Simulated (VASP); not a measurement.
# Te2Mo in VASP: settings compared, part 2 of 2

VASP 6.6.1. The steps go on from the part before.

**3. Single point, r2SCAN (strain -4.0%)**

Contents of POSCAR:

```
Te2Mo
1.0
    3.4189070332      0.0000000000      0.0000000000
   -1.7094535166      2.9608603440      0.0000000000
    0.0000000000      0.0000000000     31.5341825584
Mo Te
1 2
Direct
    0.3333333333      0.6666666667      0.2854045759
    0.6666666667      0.3333333333      0.3438544639
    0.6666666667      0.3333333333      0.2269546880
```

Contents of INCAR.step1:

```
PREC     = Accurate       # precision mode
ENCUT    = 520            # plane-wave cutoff, eV
ISMEAR   = 0              # smearing method
SIGMA    = 0.01           # smearing width, eV
LREAL    = F              # projectors in reciprocal space
LASPH    = T              # aspherical terms in the spheres
NELM     = 80             # most SCF steps
LDIPOL   = T            
IDIPOL   = 3            
DIPOL    = 0.5 0.5 0.285
NBANDS   = 20             # bands
GGA      = PE             # functional
ALGO     = Normal         # electronic algorithm
EDIFF    = 1E-4           # SCF threshold, eV
LWAVE    = T              # write WAVECAR
LCHARG   = F              # write CHGCAR
```

Contents of INCAR.step2:

```
PREC     = Accurate       # precision mode
ENCUT    = 520            # plane-wave cutoff, eV
EDIFF    = 1E-6           # SCF threshold, eV
ISMEAR   = 0              # smearing method
SIGMA    = 0.01           # smearing width, eV
LREAL    = F              # projectors in reciprocal space
LASPH    = T              # aspherical terms in the spheres
NELM     = 80             # most SCF steps
ALGO     = Normal         # electronic algorithm
ISIF     = 2              # what is computed and relaxed
LWAVE    = F              # write WAVECAR
LCHARG   = F              # write CHGCAR
LDIPOL   = T            
IDIPOL   = 3            
DIPOL    = 0.5 0.5 0.285
METAGGA  = R2SCAN         # meta-GGA
LMIXTAU  = T            
NBANDS   = 20             # bands
ISTART   = 1
```

Contents of KPOINTS:

```
Automatic mesh
0
Gamma
  12 12 1
```

Potentials or basis: VASP PAW PBE potentials, release 64 (Mo_sv, Te).

The run is started by

```sh
cat potpaw_PBE.64/Mo_sv/POTCAR potpaw_PBE.64/Te/POTCAR > POTCAR
cp INCAR.step1 INCAR
mpirun -np 1 vasp_std > vasp.out
cp INCAR.step2 INCAR
mpirun -np 1 vasp_std > vasp.out
```

OUTCAR:

```text
PREC = Accurate
   ENCUT = 520
   EDIFF = 1E-6
   ISMEAR = 0
   LREAL = F
   LASPH = T
   NELM = 80
   ISIF = 2
   METAGGA = R2SCAN
   ISTART = 1

 ion  position               nearest neighbor table
   1  0.333  0.667  0.285-   3 2.70   3 2.70   3 2.70   2 2.70   2 2.70   2 2.70
   2  0.667  0.333  0.344-   1 2.70   1 2.70   1 2.70
   3  0.667  0.333  0.227-   1 2.70   1 2.70   1 2.70

  LATTYP: Found a hexagonal cell.
 ALAT       =     3.4189070332
 C/A-ratio  =     9.2234688607

  Lattice vectors:

 A1 = (   3.4189070332,   0.0000000000,   0.0000000000)
 A2 = (  -1.7094535166,   2.9608603440,   0.0000000000)
 A3 = (   0.0000000000,   0.0000000000,  31.5341825584)

Analysis of symmetry for initial positions (statically):
=====================================================================
 Subroutine PRICEL returns:
 Original cell was already a primitive cell.

 Routine SETGRP: Setting up the symmetry group for a
 hexagonal supercell.

 Subroutine GETGRP returns: Found 12 space group operations
 (whereof  6 operations were pure point group operations)
 out of a pool of 24 trial point group operations.

The static configuration has the point symmetry C_3v.
 The point group associated with its full space group is D_3h.

Analysis of symmetry for dynamics (positions and initial velocities):
=====================================================================
 Subroutine PRICEL returns:
 Original cell was already a primitive cell.

 Routine SETGRP: Setting up the symmetry group for a
 hexagonal supercell.

 Subroutine GETGRP returns: Found 12 space group operations
 (whereof  6 operations were pure point group operations)
 out of a pool of 24 trial point group operations.

The dynamic configuration has the point symmetry C_3v.
 The point group associated with its full space group is D_3h.

 Subroutine INISYM returns: Found 12 space group operations
 (whereof  6 operations are pure point group operations),
[... 115 lines left out ...]
  Thomas-Fermi vector in A             =   1.796273
   LORBIT       =      0    0 simple, 1 ext, 2 COOP (PROOUT), +10 PAW based schemes
   METAGGA = R2SCAN    functional components
   LHFCALC =     F    Hartree Fock is set to
   AEXX    =    0.0000 exact exchange contribution
   IVDW    =     0    specifies the selected vdW correction
   LEPSILON=     F    determine dielectric tensor
   LRPA    =     F    only Hartree local field effects (RPA)
 non-spin polarized calculation
 Gauss-broadening in eV      SIGMA  =   0.01
  energy-cutoff  :      520.00
  volume of cell :      319.22
 maximum number of plane-waves:      8651
 NGX is ok and might be reduce to    28
   NGX = 13   NGY = 13   NGZ =117

 dipolmoment           0.000000      0.000000      0.000001 electrons x Angstroem

 number of electron      25.9999999 magnetization

 dipolmoment           0.000000      0.000000     -0.000000 electrons x Angstroem

 Free energy of the ion-electron system (eV)
  ---------------------------------------------------
  ext. energy  EPLUGINS =         0.00000000
  ---------------------------------------------------
  free energy    TOTEN  =       -77.64081997 eV

  energy without entropy =      -77.64081997  energy(sigma->0) =      -77.64081997

 E-fermi :  -1.8216     XC(G=0):  -2.7936

 val. band max:       -1.8823465280   @ k =   0.3333   0.3333   0.0000
 cond. band min:      -0.5773996987   @ k =   0.2500   0.1667   0.0000
 fundamental gap:      1.3049468293
 Fermi energy:        -1.8216231195

 k-point     1 :       0.0000    0.0000    0.0000
  band No.  band energies     occupation
      1     -64.4325      2.00000
      2     -37.9420      2.00000
      3     -37.7166      2.00000
      4     -37.7166      2.00000
      5     -15.4593      2.00000
      6     -14.4988      2.00000
[... 426 lines left out ...]
     19       3.7038      0.00000
     20       5.8773      0.00000

------------------------ aborting loop because EDIFF is reached ----------------------------------------

 vacuum level on the upper side and lower side of the slab       (xc-potential included)        -0.005        -0.005

  FORCE on cell =-STRESS in cart. coord.  units (eV):
  Direction    XX          YY          ZZ          XY          YZ          ZX
  --------------------------------------------------------------------------------------
  -------------------------------------------------------------------------------------
  Total        3.2590647      3.2590647      0.0909146      0.0000000      0.0000000      0.0000000
  in kB       16.3574940     16.3574940      0.4563071      0.0000000      0.0000000      0.0000000
  external PRESSURE =      11.0570984 kB  Pullay stress =       0.0000000 kB

 VOLUME and BASIS-vectors are now :
 -----------------------------------------------------------------------------
  energy-cutoff  :      520.00
  volume of cell :      319.22
      direct lattice vectors                 reciprocal lattice vectors
     3.418907033  0.000000000  0.000000000     0.292491135  0.168869836  0.000000000
    -1.709453517  2.960860344  0.000000000     0.000000000  0.337739672  0.000000000
     0.000000000  0.000000000 31.534182558     0.000000000  0.000000000  0.031711620

 POSITION                                       TOTAL-FORCE (eV/Angst)
 -----------------------------------------------------------------------------------
     -0.00000      1.97391      9.00000         0.000000     -0.000000     -0.000000
      1.70945      0.98695     10.84317        -0.000000      0.000000      0.027884
      1.70945      0.98695      7.15683        -0.000000      0.000000     -0.027884
 -----------------------------------------------------------------------------------
    total drift:                               -0.000000      0.000000     -0.000010

  FREE ENERGIE OF THE ION-ELECTRON SYSTEM (eV)
  ---------------------------------------------------
  free  energy   TOTEN  =       -77.6408199690 eV

  energy  without entropy=      -77.6408199690  energy(sigma->0) =      -77.64081997

 vacuum level on the upper side and lower side of the slab         3.008         3.008
```

OUTCAR.step1:

```text
PREC = Accurate
   ENCUT = 520
   ISMEAR = 0
   LREAL = F
   LASPH = T
   NELM = 80
   GGA = PE
[... 660 lines left out ...]
      1.70945      0.98695     10.84317         0.000000      0.000000      0.259419
      1.70945      0.98695      7.15683         0.000000      0.000000     -0.259419
 -----------------------------------------------------------------------------------
    total drift:                                0.000000     -0.000000     -0.007399

  FREE ENERGIE OF THE ION-ELECTRON SYSTEM (eV)
  ---------------------------------------------------
  free  energy   TOTEN  =       -17.9096447930 eV

  energy  without entropy=      -17.9096447930  energy(sigma->0) =      -17.90964479

 vacuum level on the upper side and lower side of the slab         2.464         2.627
```

OSZICAR.step1:

```text
N       E                     dE             d eps       ncg     rms          rms(c)
DAV:   1     0.134107776334E+03    0.13411E+03   -0.12095E+04  1064   0.945E+02
DAV:   2    -0.825640837380E+01   -0.14236E+03   -0.13912E+03  1076   0.188E+02
DAV:   3    -0.183687412579E+02   -0.10112E+02   -0.10026E+02  1056   0.451E+01
DAV:   4    -0.185653846538E+02   -0.19664E+00   -0.19620E+00  1076   0.644E+00
DAV:   5    -0.185678562058E+02   -0.24716E-02   -0.24714E-02  1068   0.797E-01    0.163E+01
DAV:   6    -0.181260508237E+02    0.44181E+00   -0.29314E+00   824   0.101E+01    0.622E+00
DAV:   7    -0.181431120435E+02   -0.17061E-01   -0.34465E+00   824   0.811E+00    0.420E+00
DAV:   8    -0.179131398516E+02    0.22997E+00   -0.12206E+00   812   0.542E+00    0.143E+00
DAV:   9    -0.179169916816E+02   -0.38518E-02   -0.80421E-02   944   0.147E+00    0.945E-01
DAV:  10    -0.179098458429E+02    0.71458E-02   -0.31390E-02   888   0.102E+00    0.195E-01
DAV:  11    -0.179095142537E+02    0.33159E-03   -0.10491E-03  1020   0.183E-01    0.973E-02
DAV:  12    -0.179096638327E+02   -0.14958E-03   -0.30680E-04   676   0.765E-02    0.585E-02
DAV:  13    -0.179096447930E+02    0.19040E-04   -0.53994E-04   884   0.108E-01
   1 F= -.17909645E+02 E0= -.17909645E+02  d E =-.348536E-22
```

It took 7.4 min on 1 thread of Intel Xeon 6975P-C (Granite Rapids), shared host; peak memory 0.56 GiB.

What came out:

- Free energy: -77.6408 eV
- Largest force: 0.028 eV/Å
- Band gap on the k mesh: 1.30 eV, indirect (least direct gap 1.51 eV)

Forces on the atoms (eV/Å):
```
Mo   0.000  0.000  0.000
Te   0.000  0.000  0.028
Te   0.000  0.000 -0.028
```

Levels at points of the mesh, in eV from the valence-band top:
| k point | band 11 | band 12 | band 13 | band 14 | band 15 | band 16 |
| --- | --- | --- | --- | --- | --- | --- |
| (0.00, 0.00, 0.00) | -0.86 | -0.76 | -0.76 | 3.64 | 3.64 | 3.92 |
| (0.50, 0.00, 0.00) | -2.08 | -0.91 | -0.09 | 1.81 | 2.02 | 3.60 |

Caveat: the cell differs from its parent crystal (strain -4.0%); the PAW data sets were made with another functional, which shifts forces and pressure a little; spin-orbit coupling is left out, which moves the levels of the heavy elements.
